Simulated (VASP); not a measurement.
AlBSb2: single point with PBE

Crystal: AlBSb2.

```xyz
4
Lattice="4.2445 0.0000 0.0000 0.0000 4.2445 0.0000 0.0000 0.0000 6.2293" Properties=species:S:1:pos:R:3 pbc="T T T"
B     0.0000    0.0000    0.0000
Sb    0.0000    2.1222    1.3515
Sb    2.1222    0.0000    4.8778
Al    2.1222    2.1222    3.1147
```

This cell differs from its parent crystal: strain +5.9%.

* Program: VASP 6.6.1
* Task: single point
* Functional: PBE
* Potentials or basis: VASP PAW PBE potentials, release 64 (B, Sb, Al)
* Cutoff: 500 eV
* k mesh: 6 × 6 × 4
* Occupations: fermi-dirac, width 0.02 eV
* Spin: no spin polarisation
* Dipole correction: no
* Further INCAR settings: ALGO = Normal; EDIFF = 1e-06; NBANDS = 16

- Pressure: -7.0 GPa
- Largest force: 0.112 eV/Å
- Band gap on the k mesh: zero (bands 8 and 9 overlap by 0.15 eV)

Forces on the atoms (eV/Å):
```
B    0.000  0.000  0.000
Sb   0.000  0.000 -0.112
Sb   0.000  0.000  0.112
Al   0.000  0.000  0.000
```

Stress tensor (GPa, compression positive):
```
-6.79  0.00  0.00
 0.00 -6.79  0.00
 0.00  0.00 -7.40
```

Levels at points of the mesh, in eV from the Fermi level:
```
           k point  band 6  band 7  band 8  band 9  band 10  band 11
(0.00, 0.00, 0.00)   -0.32   -0.24    0.08    0.08     1.03     1.69
(0.50, 0.00, 0.00)   -2.84   -1.73   -0.60    1.22     2.92     3.34
(0.50, 0.50, 0.00)   -2.58   -2.58   -2.27    0.79     1.05     1.15
(0.00, 0.00, 0.50)   -2.23   -0.87   -0.87    0.91     1.10     2.67
(0.50, 0.00, 0.50)   -1.31   -1.26   -0.53   -0.07     1.02     2.96
(0.50, 0.50, 0.50)   -3.18   -3.00   -3.00    3.21     3.21     3.40
```

Wall time 40 s on 1 thread of Intel Xeon 8481C (shared host), peak memory 0.24 GiB.

Caveat: the cell differs from its parent crystal (strain +5.9%); the cell stands under tension; semilocal functionals underestimate gaps, and a narrow one can read as zero; spin-orbit coupling is left out, which moves the levels of the heavy elements.
